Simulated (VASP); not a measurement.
Input of a VASP 6.6.1 run:

INCAR

```
SYSTEM = BiBrO
PREC     = Accurate       ! precision mode
ENCUT    = 520            ! plane-wave cutoff, eV
EDIFF    = 1E-6           ! SCF threshold, eV
ISMEAR   = 0              ! smearing method
SIGMA    = 0.05           ! smearing width, eV
LREAL    = .False.        ! projectors in reciprocal space
LASPH    = .True.         ! aspherical terms in the spheres
NELM     = 80             ! most SCF steps
ALGO     = Normal         ! electronic algorithm
ISIF     = 2              ! what is computed and relaxed
LWAVE    = .False.        ! write WAVECAR
LCHARG   = .False.        ! write CHGCAR
NBANDS   = 37             ! bands
```

File KPOINTS:

```
Automatic mesh
0
Gamma
  8 8 4
  0 0 0
```

The input POSCAR:

```
BiBrO
1.0
    4.0120000000      0.0000000000      0.0000000000
    0.0000000000      4.0120000000      0.0000000000
    0.0000000000      0.0000000000      8.1496000000
Bi Br O
2 2 2
Direct
    0.0000000000      0.5000000000      0.1575579020
    0.5000000000      0.0000000000      0.8424420980
    0.0000000000      0.5000000000      0.6517216503
    0.5000000000      0.0000000000      0.3482783497
    0.0000000000      0.0000000000      0.0000000000
    0.5000000000      0.5000000000      0.0000000000
```

Potentials or basis: VASP PAW LDA potentials, release 64 (Bi_d, Br, O).

Command:

```console
$ cat potpaw_LDA.64/Bi_d/POTCAR potpaw_LDA.64/Br/POTCAR potpaw_LDA.64/O/POTCAR > POTCAR
$ mpirun -np 1 vasp_std > vasp.out
```

(1) Predict the band gap on the k mesh.

(2) What does it give for the pressure?

## Answers

(1) 1.99 eV (least direct gap 2.12 eV).

(2) -7.6 GPa.

Caveat: the cell stands under tension; spin-orbit coupling is left out, which moves the levels of the heavy elements.

Timing: the LDA single point behind this (6 atoms in its input) took 3.1 min of wall time on one MPI rank of Intel Xeon Platinum 8488C (Sapphire Rapids). The host was shared, so the time is rough.
